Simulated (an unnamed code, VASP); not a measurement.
# Two plane-wave programs on Ge5Sb

File INCAR:

```
SYSTEM = Ge5Sb
  PREC = Accurate
  ENCUT = 600
  EDIFF = 1E-7
  ISMEAR = 0
  SIGMA = 0.1
  LREAL = .FALSE.
  LASPH = .TRUE.
  NELM = 60
  ALGO = Normal
  ISIF = 3
  LWAVE = .FALSE.
  LCHARG = .FALSE.
  GGA = PE
  IBRION = 2
  NSW = 90
  EDIFFG = -0.04
```

File KPOINTS:

```
Automatic mesh
0
G
  4 4 4
  0 0 0
```

POSCAR

```
Ge5Sb
1.0
    5.2572389400      0.0000000000      0.0000000000
    0.0000000000      5.2572389400      0.0000000000
    0.0000000000      0.0000000000      5.2572389400
Ge Sb
5 1
Direct
    0.7778722100      0.7778722100      0.7778722100
    0.2221277900      0.2221277900      0.7778722100
    0.2221277900      0.7778722100      0.2221277900
    0.7778722100      0.2221277900      0.2221277900
    0.5000000000      0.5000000000      0.5000000000
    0.0000000000      0.0000000000      0.0000000000
```

Input for the unnamed code:

```yaml
crystal:
  lattice:
    - [5.25723894, 0.0, 0.0]
    - [0.0, 5.25723894, 0.0]
    - [0.0, 0.0, 5.25723894]
  atoms:
    - { symbol: Ge, position: [0.77787221, 0.77787221, 0.77787221] }
    - { symbol: Ge, position: [0.22212779, 0.22212779, 0.77787221] }
    - { symbol: Ge, position: [0.22212779, 0.77787221, 0.22212779] }
    - { symbol: Ge, position: [0.77787221, 0.22212779, 0.22212779] }
    - { symbol: Ge, position: [0.5, 0.5, 0.5] }
    - { symbol: Sb, position: [0.0, 0.0, 0.0] }
basis:
  ecutwfc: 420
kpoints:
  mp_grid: { grid: [4, 4, 4] }
hamiltonian:
  xc: pbe
scf:
  occupations: { method: gaussian, width: 0.1 }
  lower_state_search: "off"
output:
  forces: true
  stress: true
  eigenvalues: true
relax:
  adjacent_minimum: "off"
  f_tol: 0.04
  max_steps: 70
  cell: { stress_tol: 0.4 }
```

Alike in both runs: task relaxation of cell and atoms; functional PBE; k mesh 4 × 4 × 4; occupations gaussian, width 0.1 eV; no spin polarisation.

```csv
,VASP,unnamed code
version,VASP 6.6.1,unnamed code
potentials or method,"VASP PAW PBE potentials, release 64 (Ge_d, Sb), cutoff 600 eV","scalar-relativistic, plane waves, PAW"
valence electrons in the cell,75,85
```

```tsv
	VASP	unnamed code	unnamed code less VASP
gap on the k mesh at the Fermi level, each at its own relaxed structure (eV)	none	none	-
relaxed volume (Å³/atom)	34.87	34.50	-0.366
relaxed cell length with the largest relative difference (Å)	5.936	5.916	-0.0209
```

A gap of «none» marks a metal or a gap that the smearing closes. VASP's potentials hold 75 valence electrons a cell and the unnamed code's 85, so a difference there can come from the potentials and not from the codes.

Spin-orbit coupling is off throughout. Noted on VASP's run: the volume moved by over 15 %.

Run times:

- unnamed code: 79 s of wall time on 1 thread of an Arm Neoverse V1, started by `dft run input.yaml --threads 1 --pin off --max-ram 2048MiB --backend cpu --events-out ev --progress --plain --runs-dir out`.

Each time is that of a single run on a host shared with other jobs, which can slow it. The unnamed code's time covers its whole relaxation, of 9 steps. The unnamed code was a development build. These times show the scale of the cost.
